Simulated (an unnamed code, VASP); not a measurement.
## One calculation of Ti12Si, two programs

File INCAR:

```
PREC = Accurate
ENCUT = 520
EDIFF = 1E-6
ISMEAR = 0
SIGMA = 0.1
LREAL = False
LASPH = True
NELM = 60
ALGO = Normal
ISIF = 2
LWAVE = False
LCHARG = False
LDIPOL = True
IDIPOL = 3
DIPOL = 0.5 0.5 0.308
GGA = PE
IVDW = 12
NBANDS = 86
```

The input KPOINTS:

```
Automatic mesh
0
Gamma
  6 6 1
```

File POSCAR:

```
Ti12Si
1.0
    5.7099611434      0.0000000000      0.0000000000
   -2.8549805717      4.9449714048      0.0000000000
    0.0000000000      0.0000000000     21.5932633302
Ti Si
12 1
Direct
    0.3333333333      0.1666666667      0.1852429593
    0.3333333333      0.6666666667      0.1852429593
    0.8333333333      0.1666666667      0.1852429593
    0.8333333333      0.6666666667      0.1852429593
    0.1666666667      0.3333333333      0.2894365806
    0.1666666667      0.8333333333      0.2894365806
    0.6666666667      0.3333333333      0.2894365806
    0.6666666667      0.8333333333      0.2894365806
    0.0000000000      0.0000000000      0.3933293083
    0.0000000000      0.5000000000      0.3933293083
    0.5000000000      0.0000000000      0.3933293083
    0.5000000000      0.5000000000      0.3933293083
    0.0000000000      0.0000000000      0.5368926018
```

Input for the unnamed code:

```yaml
crystal:
  lattice:
    - [5.7099611434, 0.0, 0.0]
    - [-2.8549805717, 4.9449714048, 0.0]
    - [0.0, 0.0, 21.5932633302]
  atoms:
    - { symbol: Ti, position: [0.3333333333, 0.1666666667, 0.1852429593] }
    - { symbol: Ti, position: [0.3333333333, 0.6666666667, 0.1852429593] }
    - { symbol: Ti, position: [0.8333333333, 0.1666666667, 0.1852429593] }
    - { symbol: Ti, position: [0.8333333333, 0.6666666667, 0.1852429593] }
    - { symbol: Ti, position: [0.1666666667, 0.3333333333, 0.2894365806] }
    - { symbol: Ti, position: [0.1666666667, 0.8333333333, 0.2894365806] }
    - { symbol: Ti, position: [0.6666666667, 0.3333333333, 0.2894365806] }
    - { symbol: Ti, position: [0.6666666667, 0.8333333333, 0.2894365806] }
    - { symbol: Ti, position: [0.0, 0.0, 0.3933293083] }
    - { symbol: Ti, position: [0.0, 0.5, 0.3933293083] }
    - { symbol: Ti, position: [0.5, 0.0, 0.3933293083] }
    - { symbol: Ti, position: [0.5, 0.5, 0.3933293083] }
    - { symbol: Si, position: [0.0, 0.0, 0.5368926018] }
basis:
  ecutwfc: 420
kpoints:
  mp_grid: { grid: [6, 6, 1] }
hamiltonian:
  xc: pbe
  pseudopotentials: { kind: paw, paw: { folder: soft_1 } }
  dispersion: d3bj
scf:
  occupations: { method: gaussian, width: 0.1 }
output:
  forces: true
  eigenvalues: true
efield:
  axis: 3
  dipole_correction: true
  ramp_width: 0.04
```

Alike in both runs: task single point; functional PBE; dispersion D3(BJ); k mesh 6 × 6 × 1; occupations gaussian, width 0.1 eV; no spin polarisation.

|  | VASP | unnamed code |
| --- | --- | --- |
| version | VASP 6.6.1 | unnamed code |
| potentials or method | VASP PAW PBE potentials, release 64 (Ti_sv, Si) | scalar-relativistic, plane waves, PAW |
| plane-wave cutoff (eV) | 520 | 420 |
| valence electrons in the cell | 148 | 148 |

```tsv
	VASP	unnamed code	unnamed code less VASP
gap on the k mesh at the Fermi level (eV)	none	none	-
rms of the force components (eV/Å)	0.494	0.494	-0.0001
```

Atom by atom the forces differ by 0.007 eV/Å (rms over components). A gap of «none» marks a metal or a gap that the smearing closes. The unnamed code's warnings: vacuum below fermi.

Run times:

- unnamed code: 11 s of wall time on 2 threads of an AMD EPYC 9R45 (Zen 5), started by `dft run input.yaml --threads 2 --pin off --max-ram 6144MiB --backend cpu --events-out ev --progress --plain --runs-dir out`.

Each time is that of a single run on a host shared with other jobs, which can slow it. A time includes anything else that the run computed. The unnamed code was a development build.
